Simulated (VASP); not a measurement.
Ta4GaSe8: single point with PBE

Ta4GaSe8:

```
CELL_PARAMETERS angstrom
5.37718 0.30975 0.84132
-0.08613 8.15377 -1.61756
0.12559 -0.73884 7.06675
ATOMIC_POSITIONS crystal
Ga 0.11646 0.08540 0.29877
Ta 0.58136 0.51571 0.74772
Ta 0.50897 0.03730 0.98274
Ta 0.00014 0.78253 0.95911
Ta 0.22512 0.44041 0.27930
Se 0.01236 0.14324 0.95006
Se 0.52325 0.00588 0.39432
Se 0.24806 0.77830 0.53700
Se 0.80176 0.14440 0.65855
Se 0.74055 0.80008 0.60224
Se 0.71727 0.32001 0.29507
Se 0.67037 0.61593 0.19343
Se 0.05626 0.40449 0.79137
```

- Program: VASP 6.6.1
- Task: single point
- Functional: PBE
- Potentials or basis: VASP PAW PBE potentials, release 64 (Ga_d, Ta_pv, Se)
- Cutoff: 400 eV
- k mesh: 3 × 2 × 2
- Occupations: fermi-dirac, width 0.05 eV
- Spin: no spin polarisation

* Pressure: -8.3 GPa
* Largest force: 4.032 eV/Å
* Band gap on the k mesh: zero (an odd number of electrons rules out a gap without spin polarisation)

Forces on the atoms (eV/Å):
```
Ga   0.143 -0.159 -0.046
Ta   0.491  0.738  0.253
Ta   0.792 -0.426  0.412
Ta  -0.495  0.348 -1.299
Ta   0.587 -0.097 -0.122
Se   1.993 -2.214  0.402
Se  -0.040  0.326 -2.069
Se  -1.458 -2.102  0.876
Se  -2.105  0.743 -0.470
Se  -0.292 -1.891  3.042
Se  -1.377  1.041  2.096
Se   0.167  0.114 -2.130
Se   1.594  3.581 -0.945
```

Stress tensor (GPa, compression positive):
```
-10.35  -0.52  -0.21
 -0.52  -8.12  -1.26
 -0.21  -1.26  -6.46
```

Levels at points of the mesh, in eV from the Fermi level:
| k point | band 49 | band 50 | band 51 | band 52 | band 53 | band 54 | band 55 | band 56 |
| --- | --- | --- | --- | --- | --- | --- | --- | --- |
| (0.00, 0.00, 0.00) | -0.46 | -0.40 | -0.37 | -0.21 | -0.01 | 0.16 | 0.30 | 0.39 |
| (0.00, 0.50, 0.00) | -0.78 | -0.62 | -0.49 | -0.23 | 0.03 | 0.30 | 0.32 | 0.46 |
| (0.00, 0.00, 0.50) | -0.72 | -0.55 | -0.33 | -0.12 | 0.13 | 0.25 | 0.38 | 0.50 |
| (0.00, 0.50, 0.50) | -0.74 | -0.54 | -0.44 | -0.22 | -0.03 | 0.16 | 0.43 | 0.70 |

Run time: 2.5 min on 1 thread of Intel Xeon 8481C, with other jobs on the host, peak memory 0.34 GiB.

Caveat: the k points lie up to 0.47 Å⁻¹ apart, too coarse for converged energies and pressures of a metal; spin-orbit coupling is left out, which moves the levels of the heavy elements; an odd number of electrons without spin polarisation forces a metal; a magnetic or distorted state may lie lower.
